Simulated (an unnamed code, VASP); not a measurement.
**CsBr in VASP and in the unnamed code**

INCAR

```
SYSTEM = CsBr
PREC = Accurate
ENCUT = 500
EDIFF = 1E-6
ISMEAR = 0
SIGMA = 0.02
LREAL = .False.
LASPH = .True.
NELM = 120
ALGO = Normal
ISIF = 2
LWAVE = .False.
LCHARG = .False.
GGA = PE
NBANDS = 15
GGA_COMPAT = .False.
```

Contents of KPOINTS:

```
Automatic mesh
0
Gamma
  6 6 6
  0 0 0
```

Contents of POSCAR:

```
CsBr
1.0
    0.0000000000      3.6447166405      3.6447166405
    3.6447166405      0.0000000000      3.6447166405
    3.6447166405      3.6447166405      0.0000000000
Cs Br
1 1
Direct
    0.0000000000      0.0000000000      0.0000000000
    0.5000000000      0.5000000000      0.5000000000
```

Input for the unnamed code:

```yaml
crystal:
  lattice:
    - [0.0, 3.6447166405, 3.6447166405]
    - [3.6447166405, 0.0, 3.6447166405]
    - [3.6447166405, 3.6447166405, 0.0]
  atoms:
    - { symbol: Cs, position: [0.0, 0.0, 0.0] }
    - { symbol: Br, position: [0.5, 0.5, 0.5] }
basis:
  ecutwfc: 420
kpoints:
  mp_grid: { grid: [6, 6, 6] }
hamiltonian:
  xc: pbe
scf:
  occupations: { method: gaussian, width: 0.02 }
output:
  forces: true
  stress: true
  eigenvalues: true
```

Alike in both runs: task single point; functional PBE; k mesh 6 × 6 × 6; occupations gaussian, width 0.02 eV; no spin polarisation.

|  | VASP | unnamed code |
| --- | --- | --- |
| version | VASP 6.6.1 | unnamed code |
| potentials or method | VASP PAW PBE potentials, release 64 (Cs_sv, Br) | scalar-relativistic, plane waves, PAW |
| plane-wave cutoff (eV) | 500 | 420 |
| valence electrons in the cell | 16 | 16 |

VASP gave:

- gap on the k mesh at the Fermi level (eV): 4.36
- least direct gap on the mesh (eV): 4.36
- pressure (GPa): 0.5

Q: Which values does the unnamed code return?

A: gap on the k mesh at the Fermi level (eV): 4.37; least direct gap on the mesh (eV): 4.37; pressure (GPa): 0.5.

With one functional, cell and mesh, what is left measures potentials, basis and numerics.

Neither program's run includes spin-orbit coupling.

Run times:

|  | VASP | unnamed code |
| --- | --- | --- |
| wall time | not given | 3.6 s |
| run on | 1 core | 1 thread |
| processor | Intel Xeon 8259CL | not recorded |
| launch command | `mpirun -np 1 vasp_std > vasp.out` | `dft run input.yaml --threads 1 --pin off --max-ram 1331MiB --backend cpu --events-out ev --progress --plain --runs-dir out` |

Each run was timed once on a host shared with other jobs, which can slow it. A time includes anything else that the run computed. The unnamed code was a development build. These times show the scale of the cost.
